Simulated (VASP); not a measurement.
Input of a VASP 6.6.1 run:

The input INCAR:

```
SYSTEM = KCl
ALGO = Normal ; EDIFF = 1E-6
ENCUT = 500 ; GGA = PS
GGA_COMPAT = .FALSE. ; ISIF = 2
ISMEAR = 0 ; LASPH = .TRUE.
LCHARG = .FALSE. ; LREAL = .FALSE.
LWAVE = .FALSE. ; NBANDS = 15
NELM = 120 ; PREC = Accurate
SIGMA = 0.01
```

Contents of KPOINTS:

```
k-points
0
G
  6 6 6
  0 0 0
```

POSCAR

```
KCl
1.0
    3.1524903570      3.1524903570      0.0000000000
   -3.1524903570      3.1524903570      0.0000000000
    0.0000000000      3.1524903570      3.1025499157
K Cl
1 1
Direct
    0.0000000000      0.0000000000      0.0000000000
    0.5000000000      0.5000000000      0.0000000000
```

Potentials or basis: VASP PAW PBE potentials, release 64 (K_sv, Cl).

Run with:

```bash
$ cat potpaw_PBE.64/K_sv/POTCAR potpaw_PBE.64/Cl/POTCAR > POTCAR
$ mpirun -np 1 vasp_std > vasp.out
```

Task: What does it give for the pressure?

Result: -0.2 GPa.

Task: What does it give for the band gap on the k mesh?

Result: 5.05 eV.

Stress tensor (GPa, compression positive):
```
-0.39  0.00  0.00
 0.00 -0.39  0.00
 0.00  0.00  0.19
```

Caveat: the cell differs from its parent crystal (in-plane strain +0.01); the PAW data sets were made with another functional, which shifts forces and pressure a little.

Cost: the PBEsol single point behind this (2 atoms in its input) needed 46 s of wall time on one MPI rank of AMD EPYC 7R13. The host was shared with other jobs, which can slow a run.
